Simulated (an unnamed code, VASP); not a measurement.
PtSO in VASP and in the unnamed code

INCAR

```
SYSTEM = PtSO
PREC = Accurate
ENCUT = 520
EDIFF = 1E-6
ISMEAR = 0
SIGMA = 0.01
LREAL = .False.
LASPH = .True.
NELM = 100
ALGO = Normal
ISIF = 2
LWAVE = .False.
LCHARG = .True.
LDIPOL = .True.
IDIPOL = 3
DIPOL = 0.5 0.5 0.309
GGA = PE
LELF = .True.
LVHAR = .True.
LVACPOTAV = .True.
NBANDS = 18
```

Contents of KPOINTS:

```
regular mesh
0
Gamma
  6 6 1
  0 0 0
```

Contents of POSCAR:

```
PtSO
1.0
    3.3429149168      0.0000000000      0.0000000000
   -1.6714574584      2.8950492407      0.0000000000
    0.0000000000      0.0000000000     29.1078253048
Pt O S
1 1 1
Direct
    0.0000000000      0.0000000000      0.3119033094
    0.3333333333      0.6666666667      0.3450409456
    0.6666666667      0.3333333333      0.2706413587
```

Input for the unnamed code:

```yaml
crystal:
  lattice:
    - [3.3429149168, 0.0, 0.0]
    - [-1.6714574584, 2.8950492407, 0.0]
    - [0.0, 0.0, 29.1078253048]
  atoms:
    - { symbol: Pt, position: [0.0, 0.0, 0.3119033094] }
    - { symbol: O, position: [0.3333333333, 0.6666666667, 0.3450409456] }
    - { symbol: S, position: [0.6666666667, 0.3333333333, 0.2706413587] }
  periodic: [true, true, false]
kpoints:
  mp_grid: { grid: [6, 6, 1] }
hamiltonian:
  xc: pbe
scf:
  occupations: { method: fixed }
output:
  optics:
    e_range: [0, 13]
    de: 0.05
    sigma: 0.1
    bands: { spectra_wanted_up_to: 13 }
  write_density: true
  write_potential: true
  elf: true
  volumetric_format: npy
```

Alike in both runs: task single point; functional PBE; k mesh 6 × 6 × 1; no spin polarisation.

|  | VASP | unnamed code |
| --- | --- | --- |
| version | VASP 6.6.1 | unnamed code |
| potentials or method | VASP PAW PBE potentials, release 64 (Pt, O, S) | plane waves, PAW |
| plane-wave cutoff (eV) | 520 | 420 |
| occupations | gaussian, width 0.01 eV | fixed |
| valence electrons in the cell | 22 | 30 |

The unnamed code gave:

| Item | Value |
| --- | --- |
| gap on the k mesh at the Fermi level (eV) | 1.31 |

Problem. What did VASP give for the same quantities?

Solution. gap on the k mesh at the Fermi level (eV): 1.29.

VASP's potentials hold 22 valence electrons a cell and the unnamed code's 30, so a difference there can come from the potentials and not from the codes. The unnamed code's warnings: xc potential rough in thin density.

Spin-orbit coupling is off throughout.

Run times:

- unnamed code: 15 s of wall time on 2 threads of an AMD EPYC 7R13 (Zen 3), started by `dft run input.yaml --threads 2 --pin off --max-ram 20275MiB --backend cpu --events-out ev --progress --plain --runs-dir out`.

Each time is that of a single run on a shared host, so it is rough. A time includes anything else that the run computed. The unnamed code was a development build.
